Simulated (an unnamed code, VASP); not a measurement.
Two plane-wave programs on Br

```xyz
8
Lattice="6.9880 0.0000 0.0000 0.0000 4.1515 0.0000 -0.5144 0.0000 8.5728" Properties=species:S:1:pos:R:3 pbc="T T T"
Br    3.4336    1.4516    1.0207
Br    3.2973    3.5274    3.2657
Br    3.0401    2.6999    7.5521
Br    3.1764    0.6241    5.3071
Br   -0.0604    3.5274    1.0207
Br   -0.1968    1.4516    3.2657
Br   -0.4539    0.6241    7.5521
Br   -0.3176    2.6999    5.3071
```

Change from the starting cell: shear of c along a, cell held, atoms relaxed: -6.0 %.

Alike in both runs: functional PBE; dispersion D3(BJ); k mesh 4 × 8 × 4; occupations gaussian, width 0.02 eV; no spin polarisation.

The unnamed code relaxed the structure, and its values are those at the end. VASP's run is a single point on that final structure, the one shown.

```csv
,VASP,unnamed code
version,VASP 6.6.1,unnamed code
potentials or method,"VASP PAW PBE potentials, release 64 (Br)","scalar-relativistic, plane waves, PAW"
plane-wave cutoff (eV),520,420
valence electrons in the cell,56,56
```

The unnamed code gave:

| Property | Result |
| --- | --- |
| gap on the k mesh at the Fermi level (eV) | 1.33 |
| least direct gap on the mesh (eV) | 1.34 |
| pressure (GPa) | 0.0 |
| rms of the force components (eV/Å) | 0.002 |

**Question.** What did VASP give for the same quantities?

**Answer.** gap on the k mesh at the Fermi level (eV): 1.33; least direct gap on the mesh (eV): 1.34; pressure (GPa): 0.0; rms of the force components (eV/Å): 0.004.

The unnamed code's warnings: stress scf threshold loose.

Run times:

- unnamed code: 42 s of wall time on 1 thread of an Intel Xeon 6975P-C (Granite Rapids), started by `dft run input.yaml --threads 1 --pin off --max-ram 2560MiB --backend cpu --events-out ev --progress --plain --runs-dir out`.

Each run was timed once on a shared host, so it is rough. The unnamed code's time covers its whole relaxation, of 3 steps. The unnamed code was a development build. These times show the scale of the cost.
